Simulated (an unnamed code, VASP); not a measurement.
**One calculation of NaI, two programs**

POSCAR

```
NaI
1.0
    0.0000000000      3.5431916648      3.5431916648
    3.5431916648      0.0000000000      3.5431916648
    3.5431916648      3.5431916648      0.0000000000
Na I
1 1
Direct
    0.0000000000      0.0000000000      0.0000000000
    0.2500000000      0.2500000000      0.2500000000
```

The input INCAR.step1:

```
SYSTEM = NaI
PREC = Accurate
ENCUT = 520
ISMEAR = -1
SIGMA = 0.05
LREAL = .FALSE.
LASPH = .TRUE.
NELM = 100
NBANDS = 14
GGA = PE
ALGO = Normal
EDIFF = 1E-4
LWAVE = .TRUE.
LCHARG = .FALSE.
```

Contents of INCAR.step2:

```
SYSTEM = NaI
PREC = Accurate
ENCUT = 520
EDIFF = 1E-6
ISMEAR = -1
SIGMA = 0.05
LREAL = .FALSE.
LASPH = .TRUE.
NELM = 100
ALGO = Normal
ISIF = 2
LWAVE = .FALSE.
LCHARG = .TRUE.
METAGGA = R2SCAN
LMIXTAU = .TRUE.
LELF = .TRUE.
LVHAR = .TRUE.
NBANDS = 14
ISTART = 1
```

The input KPOINTS:

```
Automatic mesh
0
G
  4 4 4
  0 0 0
```

Input for the unnamed code:

```yaml
crystal:
  lattice:
    - [0.0, 3.5431916648, 3.5431916648]
    - [3.5431916648, 0.0, 3.5431916648]
    - [3.5431916648, 3.5431916648, 0.0]
  atoms:
    - { symbol: Na, position: [0.0, 0.0, 0.0] }
    - { symbol: I, position: [0.25, 0.25, 0.25] }
kpoints:
  mp_grid: { grid: [4, 4, 4] }
hamiltonian:
  xc: r2scan
scf:
  occupations: { method: fermi_dirac, width: 0.05 }
  n_extra_bands: 4
output:
  forces: true
  stress: true
  eigenvalues: true
```

Alike in both runs: task single point; functional r2SCAN; k mesh 4 × 4 × 4; occupations fermi-dirac, width 0.05 eV; no spin polarisation.

|  | VASP | unnamed code |
| --- | --- | --- |
| version | VASP 6.6.1 | unnamed code |
| potentials or method | VASP PAW PBE potentials, release 64 (Na_pv, I) | plane waves |
| plane-wave cutoff (eV) | 520 | 500 |
| valence electrons in the cell | 14 | 26 |

The unnamed code gave:

* gap on the k mesh at the Fermi level (eV): 4.42
* pressure (GPa): 0.0

Question: What did VASP give for the same quantities?

Answer: gap on the k mesh at the Fermi level (eV): 4.42; pressure (GPa): -0.1.

VASP's potentials were made for PBE, not for r2SCAN. VASP's potentials hold 14 valence electrons a cell and the unnamed code's 26, so a difference there can come from the potentials and not from the codes.

Neither program's run includes spin-orbit coupling.

Time and hardware:

- unnamed code: 4.6 s of wall time on 4 threads (processor not recorded), started by `dft run input.yaml --threads 4 --pin off --max-ram 3686MiB --backend cpu --events-out ev --progress --plain --runs-dir out`.

Each run was timed once on a shared host, so it is rough. A time includes anything else that the run computed. The unnamed code was a development build.
